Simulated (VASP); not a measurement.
Input of a VASP 6.6.1 run:

POSCAR

```
Hg4S3O
1.0
    5.6283580059      0.0000000000      0.0000000000
    0.0000000000      5.6283580059      0.0000000000
    0.0000000000      0.0000000000      5.6283580059
O Hg S
1 4 3
Direct
    0.0000000000      0.0000000000      0.0000000000
    0.7688820100      0.7688820100      0.7688820100
    0.2311179900      0.2311179900      0.7688820100
    0.2311179900      0.7688820100      0.2311179900
    0.7688820100      0.2311179900      0.2311179900
    0.5000000000      0.5000000000      0.0000000000
    0.5000000000      0.0000000000      0.5000000000
    0.0000000000      0.5000000000      0.5000000000
```

File INCAR.step1:

```
  ALGO = Normal
  EDIFF = 1E-4
  ENCUT = 520
  GGA = PE
  ISMEAR = -1
  LASPH = T
  LCHARG = F
  LREAL = F
  LWAVE = T
  NBANDS = 46
  NELM = 100
  PREC = Accurate
  SIGMA = 0.02
```

Contents of INCAR.step2:

```
  ALGO = Normal
  EDIFF = 1E-6
  ENCUT = 520
  ISIF = 2
  ISMEAR = -1
  ISTART = 1
  LASPH = T
  LCHARG = F
  LMIXTAU = T
  LREAL = F
  LWAVE = F
  METAGGA = R2SCAN
  NBANDS = 46
  NELM = 100
  PREC = Accurate
  SIGMA = 0.02
```

File KPOINTS:

```
k-points
0
Gamma
  4 4 4
```

Potentials or basis: VASP PAW PBE potentials, release 64 (O, Hg, S).

Launch:

```bash
$ cat potpaw_PBE.64/O/POTCAR potpaw_PBE.64/Hg/POTCAR potpaw_PBE.64/S/POTCAR > POTCAR
$ cp INCAR.step1 INCAR
$ mpirun -np 1 vasp_std > vasp.out
$ cp INCAR.step2 INCAR
$ mpirun -np 1 vasp_std > vasp.out
```

Problem. Predict the band gap on the k mesh.

Solution. Zero (filled and empty bands touch).

Problem. Predict the largest force.

Solution. 0.066 eV/Å.

Forces in eV/Å, atoms in the order of the input:
```
O    0.000  0.000  0.000
Hg  -0.038 -0.038 -0.038
Hg   0.038  0.038 -0.038
Hg   0.038 -0.038  0.038
Hg  -0.038  0.038  0.038
S    0.000  0.000  0.000
S    0.000  0.000  0.000
S    0.000  0.000  0.000
```

Caveat: semilocal functionals underestimate gaps, and a narrow one can read as zero; the PAW data sets were made with another functional, which shifts forces and pressure a little; spin-orbit coupling is left out, which moves the levels of the heavy elements.

The r2SCAN single point behind this (8 atoms in its input) took 2.2 min of wall time on one MPI rank of AMD EPYC 9R45 (Zen 5). The host was shared with other jobs, which can slow a run.
